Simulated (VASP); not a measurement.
# Se (Fm-3m) in VASP: notebook, part 3 of 3

VASP 6.6.1. Earlier steps stand in the parts before.

## 6. Electric field gradients, PBE (volume scaled by 1.02)

INCAR

```
SYSTEM = Se
  PREC = Accurate
  ENCUT = 520
  EDIFF = 1E-8
  ISMEAR = -1
  SIGMA = 0.03
  LREAL = .FALSE.
  LASPH = .TRUE.
  NELM = 60
  ALGO = Normal
  ISIF = 2
  LWAVE = .FALSE.
  LCHARG = .FALSE.
  GGA = PE
  LEFG = .TRUE.
  NBANDS = 9
```

KPOINTS

```
regular mesh
0
G
  16 16 16
  0 0 0
```

POSCAR

```
Se
1.0
    0.0000000000      2.1805932987      2.1805932987
    2.1805932987      0.0000000000      2.1805932987
    2.1805932987      2.1805932987      0.0000000000
Se
1
Direct
    0.0000000000      0.0000000000      0.0000000000
```

Potentials or basis: VASP PAW PBE potentials, release 64 (Se).

The run is started by

```console
$ cat potpaw_PBE.64/Se/POTCAR > POTCAR
$ mpirun -np 1 vasp_std > vasp.out
```

OUTCAR:

```text
SYSTEM = Se
   PREC = Accurate
   ENCUT = 520
   EDIFF = 1E-8
   ISMEAR = -1
   LREAL = .FALSE.
   LASPH = .TRUE.
   NELM = 60
   ISIF = 2
   GGA = PE

 ion  position               nearest neighbor table
   1  0.000  0.000  0.000-

  LATTYP: Found a face centered cubic cell.
 ALAT       =     4.3611865974

  Lattice vectors:

 A1 = (   0.0000000000,   2.1805932987,   2.1805932987)
 A2 = (   2.1805932987,   0.0000000000,   2.1805932987)
 A3 = (   2.1805932987,   2.1805932987,   0.0000000000)

Analysis of symmetry for initial positions (statically):
=====================================================================
 Subroutine PRICEL returns:
 Original cell was already a primitive cell.

 Routine SETGRP: Setting up the symmetry group for a
 face centered cubic supercell.

 Subroutine GETGRP returns: Found 48 space group operations
 (whereof 48 operations were pure point group operations)
 out of a pool of 48 trial point group operations.

The static configuration has the point symmetry O_h .

Analysis of symmetry for dynamics (positions and initial velocities):
=====================================================================
 Subroutine PRICEL returns:
 Original cell was already a primitive cell.

 Routine SETGRP: Setting up the symmetry group for a
 face centered cubic supercell.

 Subroutine GETGRP returns: Found 48 space group operations
 (whereof 48 operations were pure point group operations)
 out of a pool of 48 trial point group operations.

The dynamic configuration has the point symmetry O_h .

 Subroutine INISYM returns: Found 48 space group operations
 (whereof 48 operations are pure point group operations),
[... 145 lines left out ...]
 fundamental gap:      0.0186171731
 Fermi energy:         5.1694394567

 k-point     1 :       0.0000    0.0000    0.0000
  band No.  band energies     occupation
      1     -10.6947      2.00000
      2       8.1040      0.00000
      3       8.1040      0.00000
      4       8.1040      0.00000
      5      16.0205      0.00000
      6      17.1707      0.00000
      7      17.1707      0.00000
      8      17.1707      0.00000
      9      20.6458      0.00000
[... 265 lines left out ...]
 k-point    24 :      -0.0625    0.0625    0.0000
  band No.  band energies     occupation
      1     -10.4938      2.00000
      2       6.9350      0.00000
      3       7.6262      0.00000
      4       8.0831      0.00000
      5      16.4332      0.00000
      6      16.6108      0.00000
      7      17.3954      0.00000
      8      18.0410      0.00000
      9      21.0840      0.00000

 [... further k-points ...]
[... 5 lines left out ...]
  --------------------------------------------------------------------------------------
  -------------------------------------------------------------------------------------
  Total       -0.1729390     -0.1729390     -0.1729390     -0.0000000     -0.0000000      0.0000000
  in kB      -13.3613249    -13.3613249    -13.3613249     -0.0000000     -0.0000000      0.0000000
  external PRESSURE =     -13.3613249 kB  Pullay stress =       0.0000000 kB

 VOLUME and BASIS-vectors are now :
 -----------------------------------------------------------------------------
  energy-cutoff  :      520.00
  volume of cell :       20.74
      direct lattice vectors                 reciprocal lattice vectors
     0.000000000  2.180593299  2.180593299    -0.229295394  0.229295394  0.229295394
     2.180593299  0.000000000  2.180593299     0.229295394 -0.229295394  0.229295394
     2.180593299  2.180593299  0.000000000     0.229295394  0.229295394 -0.229295394

 POSITION                                       TOTAL-FORCE (eV/Angst)
 -----------------------------------------------------------------------------------
      0.00000      0.00000      0.00000         0.000000     -0.000000      0.000000
 -----------------------------------------------------------------------------------
    total drift:                                0.000000     -0.000000     -0.000000

  FREE ENERGIE OF THE ION-ELECTRON SYSTEM (eV)
  ---------------------------------------------------
  free  energy   TOTEN  =        -2.7801857908 eV

  energy  without entropy=       -2.7781388186  energy(sigma->0) =       -2.77916230

 Electric field gradients (V/A^2)
---------------------------------------------------------------------
 ion       V_xx      V_yy      V_zz      V_xy      V_xz      V_yz
---------------------------------------------------------------------
   1      -0.000    -0.000     0.000    -0.000    -0.000    -0.000
---------------------------------------------------------------------

 Electric field gradients after diagonalization (V/A^2)
 (convention: |V_zz| > |V_xx| > |V_yy|)
----------------------------------------------------------------------
 ion       V_xx      V_yy      V_zz     asymmetry (V_yy - V_xx)/ V_zz
----------------------------------------------------------------------
   1       0.000     0.000    -0.000       0.000
----------------------------------------------------------------------

           NMR quadrupolar parameters

 Cq : quadrupolar parameter    Cq=e*Q*V_zz/h
 eta: asymmetry parameters     (V_yy - V_xx)/ V_zz
 Q  : nuclear electric quadrupole moment in mb (millibarn)
----------------------------------------------------------------------
 ion       Cq(MHz)       eta       Q (mb)
----------------------------------------------------------------------
   1      -0.000       0.000       1.000
----------------------------------------------------------------------
```

OSZICAR:

```text
N       E                     dE             d eps       ncg     rms          rms(c)
DAV:   1     0.952847531333E+01    0.95285E+01   -0.29204E+03  2634   0.571E+02
DAV:   2    -0.251810101448E+01   -0.12047E+02   -0.11601E+02  3702   0.761E+01
DAV:   3    -0.278303764173E+01   -0.26494E+00   -0.26392E+00  3065   0.102E+01
DAV:   4    -0.278356286572E+01   -0.52522E-03   -0.52521E-03  3574   0.492E-01
DAV:   5    -0.278356323513E+01   -0.36941E-06   -0.36926E-06  3063   0.110E-02    0.288E+00
DAV:   6    -0.278075234885E+01    0.28109E-02   -0.36723E-03  2945   0.317E-01    0.169E+00
DAV:   7    -0.278017771552E+01    0.57463E-03   -0.58526E-03  2805   0.413E-01    0.883E-02
DAV:   8    -0.278018572984E+01   -0.80143E-05   -0.15375E-04  2972   0.752E-02    0.980E-03
DAV:   9    -0.278018588520E+01   -0.15536E-06   -0.14241E-06  3373   0.960E-03    0.429E-03
DAV:  10    -0.278018583906E+01    0.46144E-07   -0.47589E-07  3268   0.497E-03    0.147E-03
DAV:  11    -0.278018577217E+01    0.66884E-07   -0.63342E-08  2969   0.139E-03    0.270E-04
DAV:  12    -0.278018578705E+01   -0.14878E-07   -0.10601E-09  1576   0.262E-04    0.957E-05
DAV:  13    -0.278018579080E+01   -0.37477E-08   -0.19741E-10  1485   0.881E-05
   1 F= -.27801858E+01 E0= -.27791623E+01  d E =-.204697E-02
```

stdout:

```text
POSCAR found type information on POSCAR Se
 POSCAR found :  1 types and       1 ions
 scaLAPACK will be used
 LDA part: xc-table for (Slater+PW92), standard interpolation
 POSCAR, INCAR and KPOINTS ok, starting setup
 FFT: planning ... GRIDC
 FFT: planning ... GRID_SOFT
 FFT: planning ... GRID
 WAVECAR not read
 entering main loop
ion   1
```

It took 7.5 s on 1 thread of Intel Xeon 6975P-C (Granite Rapids), shared host; peak memory 0.15 GiB.

What came out:

| Property | Result |
| --- | --- |
| Free energy | -2.7802 eV |
| Pressure | -1.3 GPa |
| Band gap on the k mesh | zero (band 3 reaches 8.10 eV, above the bottom of band 4 at 3.02 eV) |

Caveat: without QUAD_EFG the Cq values of the log hold for a quadrupole moment of 1 mb, not for the nuclei.

## 7. Electric field gradients, PBE (volume scaled by 1.06)

INCAR

```
SYSTEM = Se
PREC     = Accurate       ! precision mode
ENCUT    = 520            ! plane-wave cutoff, eV
EDIFF    = 1E-8           ! SCF threshold, eV
ISMEAR   = -1             ! smearing method
SIGMA    = 0.03           ! smearing width, eV
LREAL    = .FALSE.        ! projectors in reciprocal space
LASPH    = .TRUE.         ! aspherical terms in the spheres
NELM     = 60             ! most SCF steps
ALGO     = Normal         ! electronic algorithm
ISIF     = 2              ! what is computed and relaxed
LWAVE    = .FALSE.        ! write WAVECAR
LCHARG   = .FALSE.        ! write CHGCAR
GGA      = PE             ! functional
LEFG     = .TRUE.       
NBANDS   = 9              ! bands
```

KPOINTS is that of step 6.

POSCAR

```
Se
1.0
    0.0000000000      2.2087330901      2.2087330901
    2.2087330901      0.0000000000      2.2087330901
    2.2087330901      2.2087330901      0.0000000000
Se
1
Direct
    0.0000000000      0.0000000000      0.0000000000
```

Potentials or basis: VASP PAW PBE potentials, release 64 (Se).

The run is started by

```console
$ cat potpaw_PBE.64/Se/POTCAR > POTCAR
$ mpirun -np 1 vasp_std > vasp.out
```

OUTCAR:

```text
SYSTEM = Se
   PREC = Accurate
   ENCUT = 520
   EDIFF = 1E-8
   ISMEAR = -1
   LREAL = .FALSE.
   LASPH = .TRUE.
   NELM = 60
   ISIF = 2
   GGA = PE

 ion  position               nearest neighbor table
   1  0.000  0.000  0.000-

  LATTYP: Found a face centered cubic cell.
 ALAT       =     4.4174661802

  Lattice vectors:

 A1 = (   0.0000000000,   2.2087330901,   2.2087330901)
 A2 = (   2.2087330901,   0.0000000000,   2.2087330901)
 A3 = (   2.2087330901,   2.2087330901,   0.0000000000)

Analysis of symmetry for initial positions (statically):
=====================================================================
 Subroutine PRICEL returns:
 Original cell was already a primitive cell.

 Routine SETGRP: Setting up the symmetry group for a
 face centered cubic supercell.

 Subroutine GETGRP returns: Found 48 space group operations
 (whereof 48 operations were pure point group operations)
 out of a pool of 48 trial point group operations.

The static configuration has the point symmetry O_h .

Analysis of symmetry for dynamics (positions and initial velocities):
=====================================================================
 Subroutine PRICEL returns:
 Original cell was already a primitive cell.

 Routine SETGRP: Setting up the symmetry group for a
 face centered cubic supercell.

 Subroutine GETGRP returns: Found 48 space group operations
 (whereof 48 operations were pure point group operations)
 out of a pool of 48 trial point group operations.

The dynamic configuration has the point symmetry O_h .

 Subroutine INISYM returns: Found 48 space group operations
 (whereof 48 operations are pure point group operations),
[... 145 lines left out ...]
 fundamental gap:      0.0054528680
 Fermi energy:         4.7123435476

 k-point     1 :       0.0000    0.0000    0.0000
  band No.  band energies     occupation
      1     -10.8240      2.00000
      2       7.4655      0.00000
      3       7.4655      0.00000
      4       7.4655      0.00000
      5      15.1043      0.00000
      6      16.6506      0.00000
      7      16.6506      0.00000
      8      16.6506      0.00000
      9      20.1271      0.00000
[... 265 lines left out ...]
 k-point    24 :      -0.0625    0.0625    0.0000
  band No.  band energies     occupation
      1     -10.6329      2.00000
      2       6.3489      0.00000
      3       7.0273      0.00000
      4       7.4443      0.00000
      5      15.7554      0.00000
      6      15.9247      0.00000
      7      16.8697      0.00000
      8      17.4106      0.00000
      9      20.4595      0.00000

 [... further k-points ...]
[... 5 lines left out ...]
  --------------------------------------------------------------------------------------
  -------------------------------------------------------------------------------------
  Total       -0.4792897     -0.4792897     -0.4792897     -0.0000000      0.0000000     -0.0000000
  in kB      -35.6327209    -35.6327209    -35.6327209     -0.0000000      0.0000000     -0.0000000
  external PRESSURE =     -35.6327209 kB  Pullay stress =       0.0000000 kB

 VOLUME and BASIS-vectors are now :
 -----------------------------------------------------------------------------
  energy-cutoff  :      520.00
  volume of cell :       21.55
      direct lattice vectors                 reciprocal lattice vectors
     0.000000000  2.208733090  2.208733090    -0.226374116  0.226374116  0.226374116
     2.208733090  0.000000000  2.208733090     0.226374116 -0.226374116  0.226374116
     2.208733090  2.208733090  0.000000000     0.226374116  0.226374116 -0.226374116

 POSITION                                       TOTAL-FORCE (eV/Angst)
 -----------------------------------------------------------------------------------
      0.00000      0.00000      0.00000        -0.000000      0.000000     -0.000000
 -----------------------------------------------------------------------------------
    total drift:                                0.000000     -0.000000     -0.000000

  FREE ENERGIE OF THE ION-ELECTRON SYSTEM (eV)
  ---------------------------------------------------
  free  energy   TOTEN  =        -2.7675526682 eV

  energy  without entropy=       -2.7653564473  energy(sigma->0) =       -2.76645456

 Electric field gradients (V/A^2)
---------------------------------------------------------------------
 ion       V_xx      V_yy      V_zz      V_xy      V_xz      V_yz
---------------------------------------------------------------------
   1      -0.000    -0.000    -0.000    -0.000    -0.000    -0.000
---------------------------------------------------------------------

 Electric field gradients after diagonalization (V/A^2)
 (convention: |V_zz| > |V_xx| > |V_yy|)
----------------------------------------------------------------------
 ion       V_xx      V_yy      V_zz     asymmetry (V_yy - V_xx)/ V_zz
----------------------------------------------------------------------
   1       0.000     0.000    -0.001       0.000
----------------------------------------------------------------------

           NMR quadrupolar parameters

 Cq : quadrupolar parameter    Cq=e*Q*V_zz/h
 eta: asymmetry parameters     (V_yy - V_xx)/ V_zz
 Q  : nuclear electric quadrupole moment in mb (millibarn)
----------------------------------------------------------------------
 ion       Cq(MHz)       eta       Q (mb)
----------------------------------------------------------------------
   1      -0.000       0.000       1.000
----------------------------------------------------------------------
```

stdout:

```text
POSCAR found type information on POSCAR Se
 POSCAR found :  1 types and       1 ions
 scaLAPACK will be used
 LDA part: xc-table for (Slater+PW92), standard interpolation
 POSCAR, INCAR and KPOINTS ok, starting setup
 FFT: planning ... GRIDC
 FFT: planning ... GRID_SOFT
 FFT: planning ... GRID
 WAVECAR not read
 entering main loop
ion   1
```

Run time: 7.5 s. Hardware: 1 thread of Intel Xeon 6975P-C (Granite Rapids), shared host; peak memory 0.15 GiB.

Results:

| Property | Result |
| --- | --- |
| Free energy | -2.7676 eV |
| Pressure | -3.6 GPa |
| Band gap on the k mesh | zero (band 3 reaches 7.47 eV, above the bottom of band 4 at 2.72 eV) |

Levels at points of the mesh, in eV from the Fermi level:
| k point | band 1 | band 2 | band 3 | band 4 | band 5 | band 6 | band 7 | band 8 |
| --- | --- | --- | --- | --- | --- | --- | --- | --- |
| (0.00, 0.00, 0.00) | -15.54 | 2.75 | 2.75 | 2.75 | 10.39 | 11.94 | 11.94 | 11.94 |
| (0.50, 0.00, 0.00) | -12.66 | -6.21 | 1.61 | 1.61 | 8.29 | 11.09 | 11.09 | 14.04 |
| (0.50, 0.50, 0.00) | -11.57 | -5.41 | -0.74 | -0.74 | 5.11 | 6.11 | 22.07 | 22.36 |

Caveat: without QUAD_EFG the Cq values of the log hold for a quadrupole moment of 1 mb, not for the nuclei.

## 8. The runs side by side

| cell | gap on the mesh (eV) | pressure (GPa) |
| --- | --- | --- |
| a = 3.002 Å, angles 60.0°, 1 atom | none | 5.0 |
| a = 3.043 Å, angles 60.0°, 1 atom | none | 1.5 |
| a = 3.064 Å, angles 60.0°, 1 atom | none | 0.0 |
| a = 3.084 Å, angles 60.0°, 1 atom | none | -1.3 |
| a = 3.124 Å, angles 60.0°, 1 atom | none | -3.6 |

Alike in all rows: task electric field gradients; level PBE; potentials or basis VASP PAW PBE potentials, release 64 (Se); no spin polarisation; k mesh 16 × 16 × 16; cutoff (eV) 520; smearing fermi-dirac 0.03 eV.

Absolute energies hang on the potentials; compare differences alone.
